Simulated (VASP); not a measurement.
Crystal: BeSnSb2.

```xyz
4
Lattice="4.1834 0.0000 0.0000 -2.0917 3.6230 0.0000 0.0000 0.0000 7.0076" Properties=species:S:1:pos:R:3 pbc="T T T"
Be    0.0000    2.4153   -0.1725
Sn    2.0917    1.2077    3.6856
Sb    0.0000    2.4153    2.3184
Sb    2.0917    1.2077    6.4317
```

This cell differs from its parent crystal: strain -2.2%.

Base run:

| Item | Value |
| --- | --- |
| Program | VASP 6.6.1 |
| Functional | r2SCAN |
| Potentials or basis | VASP PAW PBE potentials, release 64 (Be, Sn_d, Sb) |
| Cutoff | 520 eV |
| k mesh | 12 × 12 × 4 |
| Occupations | fermi-dirac, width 0.02 eV |
| Spin | no spin polarisation |

Its results: pressure 3.8 GPa; largest force 0.031 eV/Å.

**Question.** The run is repeated on the same cell with these changes: functional from r2SCAN to PBE. What comes out?

**Answer.** Pressure 4.7 GPa; largest force 0.327 eV/Å.

Caveats: the PAW data sets were made with another functional, which shifts forces and pressure a little (some runs).

Wall times with 4 atoms in the input: PBE single point, 53 s; r2SCAN single point, 2.9 min. They ran on one MPI rank of Intel Xeon 6975P-C (Granite Rapids). Launch command: `mpirun -np 1 vasp_std > vasp.out`. The times give a sense of scale, and aren't a controlled comparison. The hosts were shared with other jobs.
